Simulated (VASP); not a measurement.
# Si2Mo (I4/mmm) in VASP: notebook

Si2Mo is run at these levels: PBEsol; tasks: single point.

Program: VASP 6.6.1. These are calculated values, not measurements. Logs are shortened: lines on timing, memory, paths and dates and some standing lists are left out, and cuts for length are marked.

### Step 1. The cell of the first run

It takes space group I4/mmm (No. 139, tetragonal). The conventional cell has a = 3.226 Å, b = 3.226 Å, c = 7.926 Å, α = 90.00°, β = 90.00°, γ = 90.00°. Si (site symmetry 4mm) has 9 Si at 2.63 to 3.23 Å and 5 Mo at 2.64 Å within 3.5 Å. Within 3.5 Å of Mo (site symmetry 4/mmm) lie 10 Si at 2.64 Å and 4 Mo at 3.23 Å.

### Step 2. Single point, PBEsol

INCAR

```
PREC = Accurate
ENCUT = 520
EDIFF = 1E-6
ISMEAR = -1
SIGMA = 0.1
LREAL = False
LASPH = True
NELM = 80
ALGO = Normal
ISIF = 2
LWAVE = False
LCHARG = False
GGA = PS
NBANDS = 18
```

KPOINTS

```
regular mesh
0
Gamma
  15 15 15
```

POSCAR

```
Si2Mo
1.0
   -1.6132237402      1.6132237402      3.9629849442
    1.6132237402     -1.6132237402      3.9629849442
    1.6132237402      1.6132237402     -3.9629849442
Si Mo
2 1
Direct
    0.3330000000      0.3330000000      0.0000000000
    0.6670000000      0.6670000000      0.0000000000
    0.0000000000      0.0000000000      0.0000000000
```

Potentials or basis: VASP PAW PBE potentials, release 64 (Si, Mo_sv).

Command:

```
$ cat potpaw_PBE.64/Si/POTCAR potpaw_PBE.64/Mo_sv/POTCAR > POTCAR
$ mpirun -np 1 vasp_std > vasp.out
```

OUTCAR:

```text
PREC = Accurate
   ENCUT = 520
   EDIFF = 1E-6
   ISMEAR = -1
   LREAL = False
   LASPH = True
   NELM = 80
   ISIF = 2
   GGA = PS

 ion  position               nearest neighbor table
   1  0.333  0.333  0.000-   2 2.63   2 2.63   2 2.63   2 2.63   3 2.64   3 2.64   3 2.64   3 2.64
                             3 2.64   2 2.65
   2  0.667  0.667  0.000-   1 2.63   1 2.63   1 2.63   1 2.63   3 2.64   3 2.64   3 2.64   3 2.64
                             3 2.64   1 2.65
   3  0.000  0.000  0.000-   2 2.64   2 2.64   2 2.64   1 2.64   2 2.64   1 2.64   1 2.64   1 2.64
                             1 2.64   2 2.64

  LATTYP: Found a body centered tetragonal cell.
 ALAT       =     3.2264474804
 C/A-ratio  =     2.4565624999

  Lattice vectors:

 A1 = (  -1.6132237402,   1.6132237402,   3.9629849442)
 A2 = (   1.6132237402,  -1.6132237402,   3.9629849442)
 A3 = (   1.6132237402,   1.6132237402,  -3.9629849442)

Analysis of symmetry for initial positions (statically):
=====================================================================
 Subroutine PRICEL returns:
 Original cell was already a primitive cell.

 Routine SETGRP: Setting up the symmetry group for a
 body centered tetragonal supercell.

 Subroutine GETGRP returns: Found 16 space group operations
 (whereof 16 operations were pure point group operations)
 out of a pool of 16 trial point group operations.

The static configuration has the point symmetry D_4h.

Analysis of symmetry for dynamics (positions and initial velocities):
=====================================================================
 Subroutine PRICEL returns:
 Original cell was already a primitive cell.

 Routine SETGRP: Setting up the symmetry group for a
 body centered tetragonal supercell.

 Subroutine GETGRP returns: Found 16 space group operations
 (whereof 16 operations were pure point group operations)
 out of a pool of 16 trial point group operations.

The dynamic configuration has the point symmetry D_4h.

 Subroutine INISYM returns: Found 16 space group operations
 (whereof 16 operations are pure point group operations),
 and found     1 'primitive' translations

----------------------------------------------------------------------------------------

                                     Primitive cell

  volume of cell :      41.2545

  direct lattice vectors                    reciprocal lattice vectors
    -1.613223740  1.613223740  3.962984944     0.000000000  0.309938409  0.126167524
     1.613223740 -1.613223740  3.962984944     0.309938409  0.000000000  0.126167524
     1.613223740  1.613223740 -3.962984944     0.309938409  0.309938409  0.000000000

  length of vectors
     4.572770642  4.572770642  4.572770642     0.334634221  0.334634221  0.438319102

  position of ions in fractional coordinates (direct lattice)
     0.333000000  0.333000000  0.000000000
     0.667000000  0.667000000  0.000000000
     0.000000000  0.000000000  0.000000000

  ion indices of the primitive-cell ions
   primitive index   ion index
                 1           1
                 2           2
                 3           3

----------------------------------------------------------------------------------------

 KPOINTS: regular mesh

Automatic generation of k-mesh.
 Grid dimensions read from file:
 generate k-points for:   15   15   15

 Generating k-lattice:

  Cartesian coordinates                     Fractional coordinates (reciprocal lattice)
     0.000000000  0.020662561  0.008411168     0.066666667  0.000000000  0.000000000
     0.020662561  0.000000000  0.008411168     0.000000000  0.066666667  0.000000000
     0.020662561  0.020662561  0.000000000     0.000000000  0.000000000  0.066666667

  Length of vectors
     0.022308948  0.022308948  0.029221273

  Shift w.r.t. Gamma in fractional coordinates (k-lattice)
     0.000000000  0.000000000  0.000000000

 Subroutine IBZKPT returns following result:
 ===========================================

 Found    288 irreducible k-points:

 Following reciprocal coordinates:
            Coordinates               Weight
  0.000000  0.000000  0.000000      1.000000
  0.066667  0.000000  0.000000      8.000000
  0.133333 -0.000000  0.000000      8.000000
  0.200000  0.000000  0.000000      8.000000
  0.266667 -0.000000  0.000000      8.000000
  0.333333  0.000000  0.000000      8.000000
[... 16 lines left out ...]
  0.133333  0.133333  0.000000      8.000000
  0.200000  0.133333  0.000000     16.000000
 [... further k-points ...]
   k-points           NKPTS =    288   k-points in BZ     NKDIM =    288   number of bands    NBANDS=     18
   number of dos      NEDOS =    301   number of ions     NIONS =      3
   total plane-waves  NPLWV =  46656
   dimension x,y,z NGX =    36 NGY =   36 NGZ =   36
   dimension x,y,z NGXF=    72 NGYF=   72 NGZF=   72
   ions per type =               2   1
   NGX,Y,Z   is equivalent  to a cutoff of  13.09, 13.09, 13.09 a.u.
   NGXF,Y,Z  is equivalent  to a cutoff of  26.18, 26.18, 26.18 a.u.
 SYSTEM =  unknown system
   PREC   = accura    normal or accurate (medium, high low for compatibility)
   ISTART =      0    job   : 0-new  1-cont  2-samecut
   ICHARG =      2    charge: 1-file 2-atom 10-const
   ISPIN  =      1    spin polarized calculation?
   LNONCOLLINEAR =      F non collinear calculations
   LSORBIT =      F    spin-orbit coupling
   LASPH  =      T    aspherical Exc in radial PAW
   ENCUT  =  520.0 eV  38.22 Ry    6.18 a.u.   8.50  8.50  8.50*2*pi/ulx,y,z
   NELM   =     80;   NELMIN=  2; NELMDL= -5     # of ELM steps
   EDIFF  = 0.1E-05   stopping-criterion for ELM
   LREAL  =      F    real-space projection
   EDIFFG = 0.1E-04   stopping-criterion for IOM
   NSW    =      0    number of steps for IOM
   IBRION =     -1    ionic relax: 0-MD 1-quasi-New 2-CG
   NFREE  =      0    steps in history (QN), initial steepest desc. (CG)
   ISIF   =      2    stress and relaxation
   ISYM   =      2    0-nonsym 1-usesym 2-fastsym
   POTIM  = 0.5000    time-step for ionic-motion
   TEBEG  =    0.0;   TEEND  =   0.0 temperature during run
   PSTRESS=    0.0 pullay stress
   NELECT =      22.0000    total number of electrons
   NUPDOWN=      -1.0000    fix difference up-down
   EMIN   =  10.00;   EMAX   =-10.00  energy-range for DOS
   EFERMI =   0.00;   METHOD = LEGACY
   ISMEAR =    -1;   SIGMA  =   0.10  broadening in eV -4-tet -1-fermi 0-gaus
   EFERMI_NEDOS =   21; number of points for ismear=-14 and -15
   IALGO  =     38    algorithm
   IMIX   =      4    mixing-type and parameters
     AMIX     =   0.40;   BMIX     =  1.00
     AMIX_MAG =   1.60;   BMIX_MAG =  1.00
  volume/ion in A,a.u.               =      13.75        92.80
  Fermi-wavevector in a.u.,A,eV,Ry     =   1.327573  2.508750 23.979601  1.762451
  Thomas-Fermi vector in A             =   2.456876
   LORBIT       =      0    0 simple, 1 ext, 2 COOP (PROOUT), +10 PAW based schemes
   GGA     = PS    functional components
   LHFCALC =     F    Hartree Fock is set to
   AEXX    =    0.0000 exact exchange contribution
   IVDW    =     0    specifies the selected vdW correction
   LEPSILON=     F    determine dielectric tensor
   LRPA    =     F    only Hartree local field effects (RPA)
 non-spin polarized calculation
  energy-cutoff  :      520.00
  volume of cell :       41.25
 maximum number of plane-waves:      1144
 NGX is ok and might be reduce to    36

 number of electron      22.0000000 magnetization

 Free energy of the ion-electron system (eV)
  ---------------------------------------------------
  ext. energy  EPLUGINS =         0.00000000
  ---------------------------------------------------
  free energy    TOTEN  =       -25.04520924 eV

  energy without entropy =      -25.03359361  energy(sigma->0) =      -25.03940143

 E-fermi :  11.8066     XC(G=0): -12.3944

 val. band max:       11.8027550800   @ k =  -0.4000   0.4000   0.4000
 cond. band min:      11.8120705527   @ k =  -0.4000  -0.4667   0.3333
 fundamental gap:      0.0093154727
 Fermi energy:        11.8065703149

 k-point     1 :       0.0000    0.0000    0.0000
  band No.  band energies     occupation
      1     -48.8541      2.00000
      2     -23.0320      2.00000
      3     -22.9433      2.00000
      4     -22.9433      2.00000
      5      -1.4449      2.00000
      6       5.6190      2.00000
[... 10 lines left out ...]
     17      16.7172      0.00000
     18      16.7172      0.00000

 k-point     2 :       0.0667    0.0000    0.0000
  band No.  band energies     occupation
      1     -48.8534      2.00000
      2     -23.0312      2.00000
      3     -22.9536      2.00000
      4     -22.9423      2.00000
      5      -1.3659      2.00000
      6       5.6197      2.00000
[... 10 lines left out ...]
     17      16.7919      0.00000
     18      17.2279      0.00000

 k-point     3 :       0.1333   -0.0000    0.0000
  band No.  band energies     occupation
      1     -48.8514      2.00000
      2     -23.0291      2.00000
      3     -22.9827      2.00000
      4     -22.9397      2.00000
      5      -1.1313      2.00000
      6       5.5969      2.00000
[... 10 lines left out ...]
     17      17.1890      0.00000
     18      18.2902      0.00000

 k-point     4 :       0.2000    0.0000    0.0000
  band No.  band energies     occupation
      1     -48.8484      2.00000
      2     -23.0273      2.00000
      3     -23.0238      2.00000
      4     -22.9357      2.00000
      5      -0.7487      2.00000
      6       5.4564      2.00000
[... 375 lines left out ...]
      4     -22.9519      2.00000
      5      -1.3101      2.00000
      6       5.7398      2.00000
[... 10 lines left out ...]
     17      17.0425      0.00000
     18      17.3306      0.00000

 k-point    23 :       0.1333    0.1333    0.0000
  band No.  band energies     occupation
      1     -48.8486      2.00000
      2     -23.0274      2.00000
      3     -22.9810      2.00000
      4     -22.9765      2.00000
      5      -0.7414      2.00000
      6       5.1929      2.00000
[... 10 lines left out ...]
     17      18.2649      0.00000
     18      18.6564      0.00000

 k-point    24 :       0.2000    0.1333    0.0000
  band No.  band energies     occupation
      1     -48.8457      2.00000
      2     -23.0256      2.00000
      3     -23.0198      2.00000
      4     -22.9742      2.00000
      5      -0.3337      2.00000
      6       4.9966      2.00000
[... 10 lines left out ...]
     17      18.3064      0.00000
     18      19.7469      0.00000

 [... further k-points ...]

------------------------ aborting loop because EDIFF is reached ----------------------------------------

  FORCE on cell =-STRESS in cart. coord.  units (eV):
  Direction    XX          YY          ZZ          XY          YZ          ZX
  --------------------------------------------------------------------------------------
  -------------------------------------------------------------------------------------
  Total       -1.7197644     -1.7197644     -2.1771250      0.0000000     -0.0000000      0.0000000
  in kB      -66.7894579    -66.7894579    -84.5516949      0.0000000     -0.0000000      0.0000000
  external PRESSURE =     -72.7102036 kB  Pullay stress =       0.0000000 kB

 VOLUME and BASIS-vectors are now :
 -----------------------------------------------------------------------------
  energy-cutoff  :      520.00
  volume of cell :       41.25
      direct lattice vectors                 reciprocal lattice vectors
    -1.613223740  1.613223740  3.962984944     0.000000000  0.309938409  0.126167524
     1.613223740 -1.613223740  3.962984944     0.309938409  0.000000000  0.126167524
     1.613223740  1.613223740 -3.962984944     0.309938409  0.309938409  0.000000000

 POSITION                                       TOTAL-FORCE (eV/Angst)
 -----------------------------------------------------------------------------------
      0.00000      0.00000      2.63935        -0.000000     -0.000000      0.354589
      0.00000      0.00000      5.28662         0.000000      0.000000     -0.354589
      0.00000      0.00000      0.00000        -0.000000     -0.000000     -0.000000
 -----------------------------------------------------------------------------------
    total drift:                                0.000000      0.000000     -0.000000

  FREE ENERGIE OF THE ION-ELECTRON SYSTEM (eV)
  ---------------------------------------------------
  free  energy   TOTEN  =       -25.0452092425 eV

  energy  without entropy=      -25.0335936101  energy(sigma->0) =      -25.03940143
```

It took 1.8 min on 1 thread of Intel Xeon 6975P-C (Granite Rapids), shared host; peak memory 0.35 GiB.

Results:

| Item | Value |
| --- | --- |
| Free energy | -25.0452 eV |
| Pressure | -7.3 GPa |
| Largest force | 0.355 eV/Å |
| Band gap on the k mesh | zero (bands 11 and 12 overlap by 0.97 eV) |

Forces in eV/Å, atoms in the order of the input:
```
Si   0.000  0.000  0.355
Si   0.000  0.000 -0.355
Mo   0.000  0.000  0.000
```

Caveat: the cell stands under tension; the PAW data sets were made with another functional, which shifts forces and pressure a little.

### Step 3. Single point, PBEsol

This run uses another cell than the first one, of 14.09 Å³/atom.

INCAR

```
SYSTEM = Si2Mo
ALGO     = Normal         ! electronic algorithm
EDIFF    = 1E-6           ! SCF threshold, eV
ENCUT    = 520            ! plane-wave cutoff, eV
GGA      = PS             ! functional
ISIF     = 2              ! what is computed and relaxed
ISMEAR   = -1             ! smearing method
LASPH    = .TRUE.         ! aspherical terms in the spheres
LCHARG   = .FALSE.        ! write CHGCAR
LREAL    = .FALSE.        ! projectors in reciprocal space
LWAVE    = .FALSE.        ! write WAVECAR
NBANDS   = 18             ! bands
NELM     = 80             ! most SCF steps
PREC     = Accurate       ! precision mode
SIGMA    = 0.1            ! smearing width, eV
```

KPOINTS

```
k-points
0
G
  15 15 15
  0 0 0
```

POSCAR

```
Si2Mo
1.0
   -1.6262341709      1.6262341709      3.9949458805
    1.6262341709     -1.6262341709      3.9949458805
    1.6262341709      1.6262341709     -3.9949458805
Si Mo
2 1
Direct
    0.3330000000      0.3330000000      0.0000000000
    0.6670000000      0.6670000000      0.0000000000
    0.0000000000      0.0000000000      0.0000000000
```

Potentials or basis: VASP PAW PBE potentials, release 64 (Si, Mo_sv).

Command:

```
$ cat potpaw_PBE.64/Si/POTCAR potpaw_PBE.64/Mo_sv/POTCAR > POTCAR
$ mpirun -np 1 vasp_std > vasp.out
```

Run time: 2.3 min. Hardware: 1 thread of Intel Xeon 6975P-C (Granite Rapids), shared host; peak memory 0.35 GiB.

Results (log left out):

| Property | Result |
| --- | --- |
| Free energy | -24.9858 eV |
| Pressure | -11.6 GPa |
| Largest force | 0.386 eV/Å |
| Band gap on the k mesh | zero (bands 11 and 12 overlap by 0.95 eV) |

Forces in eV/Å, atoms in the order of the input:
```
Si   0.000  0.000  0.386
Si   0.000  0.000 -0.386
Mo   0.000  0.000  0.000
```

Stress tensor (GPa, compression positive):
```
-10.81   0.00   0.00
  0.00 -10.81   0.00
  0.00   0.00 -13.09
```

Levels at points of the mesh, in eV from the Fermi level:
```
           k point  band 7  band 8  band 9  band 10  band 11  band 12  band 13  band 14  band 15  band 16
(0.00, 0.00, 0.00)   -3.50   -2.82   -2.51    -2.51     0.41     2.80     3.26     3.52     3.52     3.83
```

Caveat: the cell stands under tension; the PAW data sets were made with another functional, which shifts forces and pressure a little.

[end of part 1 of 2]

The gap in the log of VASP goes by the Fermi energy; the results here count the filled bands.